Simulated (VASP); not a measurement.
# LiBiSe2 (R-3m) in VASP: single point with LDA

Aim: the single point of LiBiSe2 with LDA.

All numbers are computed with VASP 6.6.1; they aren't measurements. Logs are shortened: lines on timing, memory, paths and dates and some standing lists are left out, and cuts for length are marked.

### 1 The cell of the first run

Symmetry: R-3m, No. 166, trigonal system. Conventional cell: a = 4.120 Å, b = 4.120 Å, c = 19.840 Å, α = 90.00°, β = 90.00°, γ = 120.00°. Li (site symmetry -3m) has 6 Se at 2.85 Å within 3.8 Å. Bi (site symmetry -3m) has 6 Se at 2.95 Å within 3.9 Å. Se (site symmetry 3m) has 3 Li at 2.85 Å and 3 Bi at 2.95 Å and 12 Se at 3.94 to 4.21 Å within 4.3 Å.

### 2 Single point, LDA

Input file INCAR:

```
SYSTEM = LiBiSe2
PREC = Accurate
ENCUT = 750
EDIFF = 1E-6
ISMEAR = 0
SIGMA = 0.01
LREAL = .FALSE.
LASPH = .TRUE.
NELM = 120
ALGO = Normal
ISIF = 2
LWAVE = .FALSE.
LCHARG = .FALSE.
NBANDS = 23
GGA_COMPAT = .FALSE.
```

Input file KPOINTS:

```
Automatic mesh
0
G
  4 4 4
  0 0 0
```

Input file POSCAR:

```
LiBiSe2
1.0
    2.0599089268      1.1892889734      6.6134011414
   -2.0599089268      1.1892889734      6.6134011414
    0.0000000000     -2.3785779468      6.6134011414
Li Bi Se
1 1 2
Direct
    1.0000000000      0.0000000000      0.0000000000
    0.5000000000      0.5000000000      0.5000000000
    0.2543314314      0.2543314314      0.2543314314
    0.7456685686      0.7456685686      0.7456685686
```

Potentials or basis: VASP PAW LDA potentials, release 64 (Li_sv, Bi_d, Se).

The run is started by

```console
cat potpaw_LDA.64/Li_sv/POTCAR potpaw_LDA.64/Bi_d/POTCAR potpaw_LDA.64/Se/POTCAR > POTCAR
mpirun -np 1 vasp_std > vasp.out
```

OUTCAR:

```text
SYSTEM = LiBiSe2
   PREC = Accurate
   ENCUT = 750
   EDIFF = 1E-6
   ISMEAR = 0
   LREAL = .FALSE.
   LASPH = .TRUE.
   NELM = 120
   ISIF = 2

 ion  position               nearest neighbor table
   1  0.000  0.000  0.000-
   2  0.500  0.500  0.500-   3 2.95   3 2.95   4 2.95   4 2.95   3 2.95   4 2.95
   3  0.254  0.254  0.254-   2 2.95   2 2.95   2 2.95
   4  0.746  0.746  0.746-   2 2.95   2 2.95   2 2.95

  LATTYP: Found a trigonal (rhomboedric) cell.
 ALAT       =     7.0281368588
 COS(alpha) =     0.8281911167

  Lattice vectors:

 A1 = (   2.0599089268,   1.1892889734,   6.6134011414)
 A2 = (  -2.0599089268,   1.1892889734,   6.6134011414)
 A3 = (   0.0000000000,  -2.3785779468,   6.6134011414)

Analysis of symmetry for initial positions (statically):
=====================================================================
 Subroutine PRICEL returns:
 Original cell was already a primitive cell.

 Routine SETGRP: Setting up the symmetry group for a
 trigonal (rhombohedral) supercell.

 Subroutine GETGRP returns: Found 12 space group operations
 (whereof 12 operations were pure point group operations)
 out of a pool of 12 trial point group operations.

The static configuration has the point symmetry D_3d.

Analysis of symmetry for dynamics (positions and initial velocities):
=====================================================================
 Subroutine PRICEL returns:
 Original cell was already a primitive cell.

 Routine SETGRP: Setting up the symmetry group for a
 trigonal (rhombohedral) supercell.

 Subroutine GETGRP returns: Found 12 space group operations
 (whereof 12 operations were pure point group operations)
 out of a pool of 12 trial point group operations.

The dynamic configuration has the point symmetry D_3d.

 Subroutine INISYM returns: Found 12 space group operations
 (whereof 12 operations are pure point group operations),
 and found     1 'primitive' translations

----------------------------------------------------------------------------------------

                                     Primitive cell

  volume of cell :      97.2101

  direct lattice vectors                    reciprocal lattice vectors
     2.059908927  1.189288973  6.613401141     0.242729178  0.140139756  0.050402709
    -2.059908927  1.189288973  6.613401141    -0.242729178  0.140139756  0.050402709
     0.000000000 -2.378577947  6.613401141     0.000000000 -0.280279512  0.050402709

  length of vectors
     7.028136859  7.028136859  7.028136859     0.284775417  0.284775417  0.284775417

  position of ions in fractional coordinates (direct lattice)
     0.000000000  0.000000000  0.000000000
     0.500000000  0.500000000  0.500000000
     0.254331431  0.254331431  0.254331431
     0.745668569  0.745668569  0.745668569

  ion indices of the primitive-cell ions
   primitive index   ion index
                 1           1
                 2           2
                 3           3
                 4           4

----------------------------------------------------------------------------------------

 KPOINTS: Automatic mesh

Automatic generation of k-mesh.
 Grid dimensions read from file:
 generate k-points for:    4    4    4

 Generating k-lattice:

  Cartesian coordinates                     Fractional coordinates (reciprocal lattice)
     0.060682294  0.035034939  0.012600677     0.250000000 -0.000000000  0.000000000
    -0.060682294  0.035034939  0.012600677    -0.000000000  0.250000000  0.000000000
     0.000000000 -0.070069878  0.012600677     0.000000000  0.000000000  0.250000000

  Length of vectors
     0.071193854  0.071193854  0.071193854

  Shift w.r.t. Gamma in fractional coordinates (k-lattice)
     0.000000000  0.000000000  0.000000000

 Subroutine IBZKPT returns following result:
 ===========================================

 Found     13 irreducible k-points:

 Following reciprocal coordinates:
            Coordinates               Weight
  0.000000  0.000000  0.000000      1.000000
  0.250000 -0.000000  0.000000      6.000000
  0.500000 -0.000000  0.000000      3.000000
  0.250000  0.250000  0.000000      6.000000
  0.500000  0.250000 -0.000000     12.000000
 -0.250000  0.250000  0.000000      6.000000
  0.500000  0.500000  0.000000      3.000000
  0.250000  0.250000  0.250000      2.000000
  0.500000  0.250000  0.250000      6.000000
 -0.250000  0.250000  0.250000      6.000000
  0.500000  0.500000  0.250000      6.000000
 -0.250000  0.500000  0.250000      6.000000
  0.500000  0.500000  0.500000      1.000000
   k-points           NKPTS =     13   k-points in BZ     NKDIM =     13   number of bands    NBANDS=     23
   number of dos      NEDOS =    301   number of ions     NIONS =      4
   total plane-waves  NPLWV = 262144
   dimension x,y,z NGX =    64 NGY =   64 NGZ =   64
   dimension x,y,z NGXF=   128 NGYF=  128 NGZF=  128
   ions per type =               1   1   2
   NGX,Y,Z   is equivalent  to a cutoff of  15.14, 15.14, 15.14 a.u.
   NGXF,Y,Z  is equivalent  to a cutoff of  30.28, 30.28, 30.28 a.u.
 SYSTEM =  LiBiSe2
   PREC   = accura    normal or accurate (medium, high low for compatibility)
   ISTART =      0    job   : 0-new  1-cont  2-samecut
   ICHARG =      2    charge: 1-file 2-atom 10-const
   ISPIN  =      1    spin polarized calculation?
   LNONCOLLINEAR =      F non collinear calculations
   LSORBIT =      F    spin-orbit coupling
   LASPH  =      T    aspherical Exc in radial PAW
   ENCUT  =  750.0 eV  55.12 Ry    7.42 a.u.  15.69 15.69 15.69*2*pi/ulx,y,z
   NELM   =    120;   NELMIN=  2; NELMDL= -5     # of ELM steps
   EDIFF  = 0.1E-05   stopping-criterion for ELM
   LREAL  =      F    real-space projection
   EDIFFG = 0.1E-04   stopping-criterion for IOM
   NSW    =      0    number of steps for IOM
   IBRION =     -1    ionic relax: 0-MD 1-quasi-New 2-CG
   NFREE  =      0    steps in history (QN), initial steepest desc. (CG)
   ISIF   =      2    stress and relaxation
   ISYM   =      2    0-nonsym 1-usesym 2-fastsym
   POTIM  = 0.5000    time-step for ionic-motion
   TEBEG  =    0.0;   TEEND  =   0.0 temperature during run
   PSTRESS=    0.0 pullay stress
   NELECT =      30.0000    total number of electrons
   NUPDOWN=      -1.0000    fix difference up-down
   EMIN   =  10.00;   EMAX   =-10.00  energy-range for DOS
   EFERMI =   0.00;   METHOD = LEGACY
   ISMEAR =     0;   SIGMA  =   0.01  broadening in eV -4-tet -1-fermi 0-gaus
   EFERMI_NEDOS =   21; number of points for ismear=-14 and -15
   IALGO  =     38    algorithm
   IMIX   =      4    mixing-type and parameters
     AMIX     =   0.40;   BMIX     =  1.00
     AMIX_MAG =   1.60;   BMIX_MAG =  1.00
  volume/ion in A,a.u.               =      24.30       164.00
  Fermi-wavevector in a.u.,A,eV,Ry     =   1.106313  2.090629 16.652562  1.223929
  Thomas-Fermi vector in A             =   2.242812
   LORBIT       =      0    0 simple, 1 ext, 2 COOP (PROOUT), +10 PAW based schemes
   GGA     = CA    functional components
   LHFCALC =     F    Hartree Fock is set to
   AEXX    =    0.0000 exact exchange contribution
   IVDW    =     0    specifies the selected vdW correction
   LEPSILON=     F    determine dielectric tensor
   LRPA    =     F    only Hartree local field effects (RPA)
 non-spin polarized calculation
 Gauss-broadening in eV      SIGMA  =   0.01
  energy-cutoff  :      750.00
  volume of cell :       97.21
 maximum number of plane-waves:      4556
 NGX is ok and might be reduce to    64

 number of electron      29.9999999 magnetization

 Free energy of the ion-electron system (eV)
  ---------------------------------------------------
  ext. energy  EPLUGINS =         0.00000000
  ---------------------------------------------------
  free energy    TOTEN  =       -17.78746805 eV

  energy without entropy =      -17.78746805  energy(sigma->0) =      -17.78746805

 E-fermi :   4.0057     XC(G=0):  -9.5236

 val. band max:        3.8543755872   @ k =   0.5000   0.5000   0.5000
 cond. band min:       4.7751711698   @ k =   0.5000   0.5000   0.5000
 fundamental gap:      0.9207955826
 Fermi energy:         4.0057268873

 k-point     1 :       0.0000    0.0000    0.0000
  band No.  band energies     occupation
      1     -40.9921      2.00000
      2     -18.9137      2.00000
      3     -18.9137      2.00000
      4     -18.9104      2.00000
      5     -18.8971      2.00000
      6     -18.8971      2.00000
[... 15 lines left out ...]
     22      11.0883      0.00000
     23      11.1616      0.00000

 k-point     2 :       0.2500   -0.0000    0.0000
  band No.  band energies     occupation
      1     -40.9919      2.00000
      2     -18.9227      2.00000
      3     -18.9056      2.00000
      4     -18.9048      2.00000
      5     -18.8988      2.00000
      6     -18.8936      2.00000
[... 15 lines left out ...]
     22      11.1957      0.00000
     23      11.2943      0.00000

 k-point     3 :       0.5000   -0.0000    0.0000
  band No.  band energies     occupation
      1     -40.9918      2.00000
      2     -18.9335      2.00000
      3     -18.9103      2.00000
      4     -18.9044      2.00000
      5     -18.8894      2.00000
      6     -18.8815      2.00000
[... 15 lines left out ...]
     22      11.4394      0.00000
     23      12.0920      0.00000

 k-point     4 :       0.2500    0.2500    0.0000
  band No.  band energies     occupation
      1     -40.9919      2.00000
      2     -18.9227      2.00000
      3     -18.9056      2.00000
      4     -18.9048      2.00000
      5     -18.8988      2.00000
      6     -18.8936      2.00000
[... 15 lines left out ...]
     22      10.9580      0.00000
     23      11.8748      0.00000

 k-point     5 :       0.5000    0.2500   -0.0000
  band No.  band energies     occupation
      1     -40.9918      2.00000
      2     -18.9239      2.00000
      3     -18.9106      2.00000
      4     -18.9011      2.00000
      5     -18.8980      2.00000
      6     -18.8856      2.00000
[... 15 lines left out ...]
     22      11.5372      0.00000
     23      12.5219      0.00000

 k-point     6 :      -0.2500    0.2500    0.0000
  band No.  band energies     occupation
      1     -40.9918      2.00000
      2     -18.9239      2.00000
      3     -18.9106      2.00000
      4     -18.9011      2.00000
      5     -18.8981      2.00000
      6     -18.8856      2.00000
[... 15 lines left out ...]
     22      11.0384      0.00000
     23      13.1623      0.00000

 k-point     7 :       0.5000    0.5000    0.0000
  band No.  band energies     occupation
      1     -40.9918      2.00000
      2     -18.9336      2.00000
      3     -18.9102      2.00000
      4     -18.9044      2.00000
      5     -18.8893      2.00000
      6     -18.8815      2.00000
[... 15 lines left out ...]
     22      12.5987      0.00000
     23      12.7671      0.00000

 k-point     8 :       0.2500    0.2500    0.2500
  band No.  band energies     occupation
      1     -40.9921      2.00000
      2     -18.9137      2.00000
      3     -18.9137      2.00000
      4     -18.9103      2.00000
      5     -18.8971      2.00000
      6     -18.8971      2.00000
[... 15 lines left out ...]
     22      10.8190      0.00000
     23      11.5757      0.00000

 k-point     9 :       0.5000    0.2500    0.2500
  band No.  band energies     occupation
      1     -40.9919      2.00000
      2     -18.9227      2.00000
      3     -18.9056      2.00000
      4     -18.9048      2.00000
      5     -18.8988      2.00000
      6     -18.8936      2.00000
[... 15 lines left out ...]
     22      11.3283      0.00000
     23      11.6663      0.00000

 k-point    10 :      -0.2500    0.2500    0.2500
  band No.  band energies     occupation
      1     -40.9918      2.00000
      2     -18.9336      2.00000
      3     -18.9102      2.00000
      4     -18.9044      2.00000
      5     -18.8894      2.00000
      6     -18.8815      2.00000
[... 15 lines left out ...]
     22      12.0195      0.00000
     23      12.3379      0.00000

 k-point    11 :       0.5000    0.5000    0.2500
  band No.  band energies     occupation
      1     -40.9919      2.00000
      2     -18.9227      2.00000
      3     -18.9056      2.00000
      4     -18.9048      2.00000
      5     -18.8988      2.00000
      6     -18.8936      2.00000
[... 15 lines left out ...]
     22      11.3458      0.00000
     23      11.7306      0.00000

 k-point    12 :      -0.2500    0.5000    0.2500
  band No.  band energies     occupation
      1     -40.9918      2.00000
      2     -18.9239      2.00000
      3     -18.9106      2.00000
      4     -18.9011      2.00000
      5     -18.8980      2.00000
      6     -18.8856      2.00000
[... 15 lines left out ...]
     22      11.1545      0.00000
     23      12.2399      0.00000

 k-point    13 :       0.5000    0.5000    0.5000
  band No.  band energies     occupation
      1     -40.9921      2.00000
      2     -18.9137      2.00000
      3     -18.9137      2.00000
      4     -18.9103      2.00000
      5     -18.8971      2.00000
      6     -18.8971      2.00000
[... 15 lines left out ...]
     22      11.3406      0.00000
     23      11.4060      0.00000

------------------------ aborting loop because EDIFF is reached ----------------------------------------

  FORCE on cell =-STRESS in cart. coord.  units (eV):
  Direction    XX          YY          ZZ          XY          YZ          ZX
  --------------------------------------------------------------------------------------
  -------------------------------------------------------------------------------------
  Total       -1.6772946     -1.6772946     -1.7880679      0.0000000      0.0000000      0.0000000
  in kB      -27.6444789    -27.6444789    -29.4701990      0.0000000      0.0000000      0.0000000
  external PRESSURE =     -28.2530522 kB  Pullay stress =       0.0000000 kB

 VOLUME and BASIS-vectors are now :
 -----------------------------------------------------------------------------
  energy-cutoff  :      750.00
  volume of cell :       97.21
      direct lattice vectors                 reciprocal lattice vectors
     2.059908927  1.189288973  6.613401141     0.242729178  0.140139756  0.050402709
    -2.059908927  1.189288973  6.613401141    -0.242729178  0.140139756  0.050402709
     0.000000000 -2.378577947  6.613401141     0.000000000 -0.280279512  0.050402709

 POSITION                                       TOTAL-FORCE (eV/Angst)
 -----------------------------------------------------------------------------------
      0.00000      0.00000      0.00000         0.000000      0.000000     -0.000000
      0.00000      0.00000      9.92010        -0.000000      0.000000     -0.000000
      0.00000      0.00000      5.04599         0.000000     -0.000000     -0.018100
      0.00000      0.00000     14.79422         0.000000      0.000000      0.018100
 -----------------------------------------------------------------------------------
    total drift:                                0.000000      0.000000     -0.000000

  FREE ENERGIE OF THE ION-ELECTRON SYSTEM (eV)
  ---------------------------------------------------
  free  energy   TOTEN  =       -17.7874680501 eV

  energy  without entropy=      -17.7874680501  energy(sigma->0) =      -17.78746805
```

Wall time 3 min (1 thread of Intel Xeon 8481C, shared host); peak memory 0.4 GiB.

Results:

| Quantity | Value |
| --- | --- |
| Free energy | -17.7875 eV |
| Pressure | -2.8 GPa |
| Largest force | 0.018 eV/Å |
| Band gap on the k mesh | 0.92 eV |

Forces on the atoms (eV/Å):
```
Li   0.000  0.000  0.000
Bi   0.000  0.000  0.000
Se   0.000  0.000 -0.018
Se   0.000  0.000  0.018
```

Levels at points of the mesh, in eV from the valence-band top:
```tsv
k point	band 12	band 13	band 14	band 15	band 16	band 17	band 18	band 19
(0.00, 0.00, 0.00)	-1.25	-1.23	-0.86	-0.86	1.28	2.15	2.15	5.60
(0.50, 0.00, 0.00)	-2.62	-2.43	-1.42	-1.03	1.89	3.49	3.83	5.15
(0.50, 0.50, 0.00)	-2.80	-2.04	-0.81	-0.78	1.48	2.57	2.89	4.13
(0.50, 0.50, 0.50)	-1.41	-0.71	-0.71	0.00	0.92	2.32	2.32	4.95
```

Caveat: the k points lie up to 0.45 Å⁻¹ apart; spin-orbit coupling is left out, which moves the levels of the heavy elements. A k mesh can miss the band edges.
